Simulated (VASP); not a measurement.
# SrTiO3 (Pm) in VASP: single point with PBE

Aim: the single point of SrTiO3 with PBE.

Program: VASP 6.6.1. These are calculated values, not measurements. Logs are shortened: lines on timing, memory, paths and dates and some standing lists are left out, and cuts for length are marked.

### Step 1. The cell of the first run

Symmetry: Pm, No. 6, monoclinic system. Conventional cell: a = 3.936 Å, b = 3.936 Å, c = 3.936 Å, α = 90.00°, β = 90.00°, γ = 90.00°. Within 3.7 Å of Sr (site symmetry m) lie 12 O at 2.78 Å and 8 Ti at 3.24 to 3.59 Å. Within 2.4 Å of Ti (site symmetry m) lie 6 O at 1.77 to 2.17 Å. Within 2.6 Å of O (site symmetry m) lie 2 Ti at 1.98 Å. Within 2.4 Å of O (site symmetry m) lie 2 Ti at 1.77 to 2.17 Å. O (site symmetry m) has 2 Ti at 1.88 to 2.08 Å within 2.5 Å.

### Step 2. Single point, PBE (atom 2 (Ti) moved by (-0.200, -0.100) A along y and z)

The input, INCAR:

```
  ALGO = Normal
  EDIFF = 1E-7
  ENCUT = 520
  GGA = PE
  ISIF = 2
  ISMEAR = 0
  LASPH = True
  LCHARG = False
  LREAL = False
  LWAVE = False
  NBANDS = 28
  NELM = 60
  PREC = Accurate
  SIGMA = 0.05
```

The input, KPOINTS:

```
k-points
0
Gamma
  8 8 8
```

The input, POSCAR:

```
SrTiO3
1.0
    3.9364035682      0.0000000000      0.0000000000
    0.0000000000      3.9364035682      0.0000000000
    0.0000000000      0.0000000000      3.9364035682
Sr Ti O
1 1 3
Direct
    0.0000000000      0.0000000000      0.0000000000
    0.5000000000      0.4491922013      0.4745961007
    0.0000000000      0.5000000000      0.5000000000
    0.5000000000      0.0000000000      0.5000000000
    0.5000000000      0.5000000000      0.0000000000
```

Potentials or basis: VASP PAW PBE potentials, release 64 (Sr_sv, Ti_sv, O).

On the command line:

```sh
$ cat potpaw_PBE.64/Sr_sv/POTCAR potpaw_PBE.64/Ti_sv/POTCAR potpaw_PBE.64/O/POTCAR > POTCAR
$ mpirun -np 1 vasp_std > vasp.out
```

OUTCAR:

```text
EDIFF = 1E-7
   ENCUT = 520
   GGA = PE
   ISIF = 2
   ISMEAR = 0
   LASPH = True
   LREAL = False
   NELM = 60
   PREC = Accurate

 ion  position               nearest neighbor table
   1  0.000  0.000  0.000-   3 2.78   4 2.78   5 2.78   3 2.78   4 2.78   3 2.78   5 2.78   3 2.78
                             4 2.78   5 2.78   4 2.78   5 2.78   2 3.24   2 3.24   2 3.36   2 3.36
   2  0.500  0.449  0.475-   4 1.77   5 1.88   3 1.98   3 1.98   5 2.08   4 2.17   1 3.24   1 3.24
                             1 3.36   1 3.36   1 3.47   1 3.47   1 3.59   1 3.59
   3  0.000  0.500  0.500-   2 1.98   2 1.98   1 2.78   1 2.78   1 2.78   1 2.78
   4  0.500  0.000  0.500-   2 1.77   2 2.17   1 2.78   1 2.78   1 2.78   1 2.78
   5  0.500  0.500  0.000-   2 1.88   2 2.08   1 2.78   1 2.78   1 2.78   1 2.78

  LATTYP: Found a simple cubic cell.
 ALAT       =     3.9364035682

  Lattice vectors:

 A1 = (   3.9364035682,   0.0000000000,   0.0000000000)
 A2 = (   0.0000000000,   3.9364035682,   0.0000000000)
 A3 = (   0.0000000000,   0.0000000000,   3.9364035682)

Analysis of symmetry for initial positions (statically):
=====================================================================
 Subroutine PRICEL returns:
 Original cell was already a primitive cell.

 Routine SETGRP: Setting up the symmetry group for a
 simple cubic supercell.

 Subroutine GETGRP returns: Found  2 space group operations
 (whereof  2 operations were pure point group operations)
 out of a pool of 48 trial point group operations.

The static configuration has the point symmetry C_1h.

Analysis of symmetry for dynamics (positions and initial velocities):
=====================================================================
 Subroutine PRICEL returns:
 Original cell was already a primitive cell.

 Routine SETGRP: Setting up the symmetry group for a
 simple cubic supercell.

 Subroutine GETGRP returns: Found  2 space group operations
 (whereof  2 operations were pure point group operations)
 out of a pool of 48 trial point group operations.

The dynamic configuration has the point symmetry C_1h.

 Subroutine INISYM returns: Found  2 space group operations
 (whereof  2 operations are pure point group operations),
 and found     1 'primitive' translations

----------------------------------------------------------------------------------------

                                     Primitive cell

  volume of cell :      60.9956

  direct lattice vectors                    reciprocal lattice vectors
     3.936403568  0.000000000  0.000000000     0.254038993  0.000000000  0.000000000
     0.000000000  3.936403568  0.000000000     0.000000000  0.254038993  0.000000000
     0.000000000  0.000000000  3.936403568     0.000000000  0.000000000  0.254038993

  length of vectors
     3.936403568  3.936403568  3.936403568     0.254038993  0.254038993  0.254038993

  position of ions in fractional coordinates (direct lattice)
     0.000000000  0.000000000  0.000000000
     0.500000000  0.449192201  0.474596101
     0.000000000  0.500000000  0.500000000
     0.500000000  0.000000000  0.500000000
     0.500000000  0.500000000  0.000000000

  ion indices of the primitive-cell ions
   primitive index   ion index
                 1           1
                 2           2
                 3           3
                 4           4
                 5           5

----------------------------------------------------------------------------------------

 KPOINTS: k-points

Automatic generation of k-mesh.
 Grid dimensions read from file:
 generate k-points for:    8    8    8

 Generating k-lattice:

  Cartesian coordinates                     Fractional coordinates (reciprocal lattice)
     0.031754874  0.000000000  0.000000000     0.125000000  0.000000000  0.000000000
     0.000000000  0.031754874  0.000000000     0.000000000  0.125000000  0.000000000
     0.000000000  0.000000000  0.031754874     0.000000000  0.000000000  0.125000000

  Length of vectors
     0.031754874  0.031754874  0.031754874

  Shift w.r.t. Gamma in fractional coordinates (k-lattice)
     0.000000000  0.000000000  0.000000000

 Subroutine IBZKPT returns following result:
 ===========================================

 Found    170 irreducible k-points:

 Following reciprocal coordinates:
            Coordinates               Weight
  0.000000  0.000000  0.000000      1.000000
  0.125000  0.000000  0.000000      2.000000
  0.000000  0.125000  0.000000      2.000000
  0.000000  0.000000  0.125000      2.000000
  0.250000  0.000000  0.000000      2.000000
  0.000000  0.250000  0.000000      2.000000
[... 16 lines left out ...]
  0.000000  0.125000  0.250000      2.000000
  0.000000 -0.250000  0.125000      2.000000
 [... further k-points ...]
   k-points           NKPTS =    170   k-points in BZ     NKDIM =    170   number of bands    NBANDS=     28
   number of dos      NEDOS =    301   number of ions     NIONS =      5
   total plane-waves  NPLWV =  27000
   dimension x,y,z NGX =    30 NGY =   30 NGZ =   30
   dimension x,y,z NGXF=    60 NGYF=   60 NGZF=   60
   ions per type =               1   1   3
   NGX,Y,Z   is equivalent  to a cutoff of  12.67, 12.67, 12.67 a.u.
   NGXF,Y,Z  is equivalent  to a cutoff of  25.34, 25.34, 25.34 a.u.
 SYSTEM =  unknown system
   PREC   = accura    normal or accurate (medium, high low for compatibility)
   ISTART =      0    job   : 0-new  1-cont  2-samecut
   ICHARG =      2    charge: 1-file 2-atom 10-const
   ISPIN  =      1    spin polarized calculation?
   LNONCOLLINEAR =      F non collinear calculations
   LSORBIT =      F    spin-orbit coupling
   LASPH  =      T    aspherical Exc in radial PAW
   ENCUT  =  520.0 eV  38.22 Ry    6.18 a.u.   7.32  7.32  7.32*2*pi/ulx,y,z
   NELM   =     60;   NELMIN=  2; NELMDL= -5     # of ELM steps
   EDIFF  = 0.1E-06   stopping-criterion for ELM
   LREAL  =      F    real-space projection
   EDIFFG = 0.1E-05   stopping-criterion for IOM
   NSW    =      0    number of steps for IOM
   IBRION =     -1    ionic relax: 0-MD 1-quasi-New 2-CG
   NFREE  =      0    steps in history (QN), initial steepest desc. (CG)
   ISIF   =      2    stress and relaxation
   ISYM   =      2    0-nonsym 1-usesym 2-fastsym
   POTIM  = 0.5000    time-step for ionic-motion
   TEBEG  =    0.0;   TEEND  =   0.0 temperature during run
   PSTRESS=    0.0 pullay stress
   NELECT =      40.0000    total number of electrons
   NUPDOWN=      -1.0000    fix difference up-down
   EMIN   =  10.00;   EMAX   =-10.00  energy-range for DOS
   EFERMI =   0.00;   METHOD = LEGACY
   ISMEAR =     0;   SIGMA  =   0.05  broadening in eV -4-tet -1-fermi 0-gaus
   EFERMI_NEDOS =   21; number of points for ismear=-14 and -15
   IALGO  =     38    algorithm
   IMIX   =      4    mixing-type and parameters
     AMIX     =   0.40;   BMIX     =  1.00
     AMIX_MAG =   1.60;   BMIX_MAG =  1.00
  volume/ion in A,a.u.               =      12.20        82.32
  Fermi-wavevector in a.u.,A,eV,Ry     =   1.422313  2.687782 27.524240  2.022975
  Thomas-Fermi vector in A             =   2.543030
   LORBIT       =      0    0 simple, 1 ext, 2 COOP (PROOUT), +10 PAW based schemes
   GGA     = PE    functional components
   LHFCALC =     F    Hartree Fock is set to
   AEXX    =    0.0000 exact exchange contribution
   IVDW    =     0    specifies the selected vdW correction
   LEPSILON=     F    determine dielectric tensor
   LRPA    =     F    only Hartree local field effects (RPA)
 non-spin polarized calculation
 Gauss-broadening in eV      SIGMA  =   0.05
  energy-cutoff  :      520.00
  volume of cell :       61.00
 maximum number of plane-waves:      1671
 NGX is ok and might be reduce to    30

 number of electron      39.9999993 magnetization

 Free energy of the ion-electron system (eV)
  ---------------------------------------------------
  ext. energy  EPLUGINS =         0.00000000
  ---------------------------------------------------
  free energy    TOTEN  =       -39.98544814 eV

  energy without entropy =      -39.98544814  energy(sigma->0) =      -39.98544814

 E-fermi :   4.3699     XC(G=0): -11.1291

 val. band max:        4.0438821581   @ k =   0.5000   0.5000   0.5000
 cond. band min:       6.1361467164   @ k =   0.0000   0.0000   0.0000
 fundamental gap:      2.0922645583
 Fermi energy:         4.3699455089

 k-point     1 :       0.0000    0.0000    0.0000
  band No.  band energies     occupation
      1     -52.2992      2.00000
      2     -28.9631      2.00000
      3     -28.6599      2.00000
      4     -28.5545      2.00000
      5     -28.5269      2.00000
      6     -13.3797      2.00000
[... 20 lines left out ...]
     27       9.3243      0.00000
     28       9.9179      0.00000

 k-point     2 :       0.1250    0.0000    0.0000
  band No.  band energies     occupation
      1     -52.2990      2.00000
      2     -28.9636      2.00000
      3     -28.6603      2.00000
      4     -28.5546      2.00000
      5     -28.5314      2.00000
      6     -13.4029      2.00000
[... 20 lines left out ...]
     27       9.5787      0.00000
     28      10.2592      0.00000

 k-point     3 :       0.0000    0.1250    0.0000
  band No.  band energies     occupation
      1     -52.2990      2.00000
      2     -28.9656      2.00000
      3     -28.6639      2.00000
      4     -28.5542      2.00000
      5     -28.5265      2.00000
      6     -13.3622      2.00000
[... 20 lines left out ...]
     27       9.5804      0.00000
     28      10.3286      0.00000

 k-point     4 :       0.0000    0.0000    0.1250
  band No.  band energies     occupation
      1     -52.2990      2.00000
      2     -28.9639      2.00000
      3     -28.6604      2.00000
      4     -28.5592      2.00000
      5     -28.5265      2.00000
      6     -13.3945      2.00000
[... 578 lines left out ...]
     27      10.4045      0.00000
     28      11.3188      0.00000

 k-point    23 :       0.0000    0.1250    0.2500
  band No.  band energies     occupation
      1     -52.2983      2.00000
      2     -28.9643      2.00000
      3     -28.6692      2.00000
      4     -28.5707      2.00000
      5     -28.5252      2.00000
      6     -13.4052      2.00000
[... 20 lines left out ...]
     27      10.4659      0.00000
     28      11.3541      0.00000

 k-point    24 :       0.0000   -0.2500    0.1250
  band No.  band energies     occupation
      1     -52.2983      2.00000
      2     -28.9694      2.00000
      3     -28.6752      2.00000
      4     -28.5603      2.00000
      5     -28.5251      2.00000
      6     -13.3362      2.00000
[... 20 lines left out ...]
     27      10.4639      0.00000
     28      11.4518      0.00000

 [... further k-points ...]

------------------------ aborting loop because EDIFF is reached ----------------------------------------

  FORCE on cell =-STRESS in cart. coord.  units (eV):
  Direction    XX          YY          ZZ          XY          YZ          ZX
  --------------------------------------------------------------------------------------
  -------------------------------------------------------------------------------------
  Total        0.4587550      2.9016657      1.0283460      0.0000000      0.2121570      0.0000000
  in kB       12.0501538     76.2182750     27.0116429      0.0000000      5.5727433      0.0000000
  external PRESSURE =      38.4266905 kB  Pullay stress =       0.0000000 kB

 VOLUME and BASIS-vectors are now :
 -----------------------------------------------------------------------------
  energy-cutoff  :      520.00
  volume of cell :       61.00
      direct lattice vectors                 reciprocal lattice vectors
     3.936403568  0.000000000  0.000000000     0.254038993  0.000000000  0.000000000
     0.000000000  3.936403568  0.000000000     0.000000000  0.254038993  0.000000000
     0.000000000  0.000000000  3.936403568     0.000000000  0.000000000  0.254038993

 POSITION                                       TOTAL-FORCE (eV/Angst)
 -----------------------------------------------------------------------------------
      0.00000      0.00000      0.00000         0.000000     -0.592439     -0.306354
      1.96820      1.76820      1.86820         0.000000      1.757805      0.451198
      0.00000      1.96820      1.96820         0.000000     -0.156007     -0.030674
      1.96820      0.00000      1.96820         0.000000     -0.850438     -0.023650
      1.96820      1.96820      0.00000         0.000000     -0.158922     -0.090520
 -----------------------------------------------------------------------------------
    total drift:                                0.000000      0.000049     -0.000033

  FREE ENERGIE OF THE ION-ELECTRON SYSTEM (eV)
  ---------------------------------------------------
  free  energy   TOTEN  =       -39.9854481370 eV

  energy  without entropy=      -39.9854481370  energy(sigma->0) =      -39.98544814
```

Wall time 8.9 min (1 thread of AMD EPYC 7R43 (Zen 3), shared host); peak memory 0.35 GiB.

Results:

```yaml
Free_energy: -39.9854 eV
Pressure: 3.8 GPa
Largest_force: 1.815 eV/Å
Band_gap_on_the_k_mesh: 2.09 eV (least direct gap 2.75 eV)
```

Forces on the atoms (eV/Å):
```
Sr   0.000 -0.592 -0.306
Ti   0.000  1.758  0.451
O    0.000 -0.156 -0.031
O    0.000 -0.850 -0.024
O    0.000 -0.159 -0.091
```

Caveat: the cell differs from its parent crystal (atom 2 (Ti) moved by (-0.200, -0.100) A along y and z); the stress differs along the axes, from 1 to 8 GPa; forces of over 1 eV/Å act on the atoms, so gaps and moduli don't describe the material at rest. A k mesh can miss the band edges.
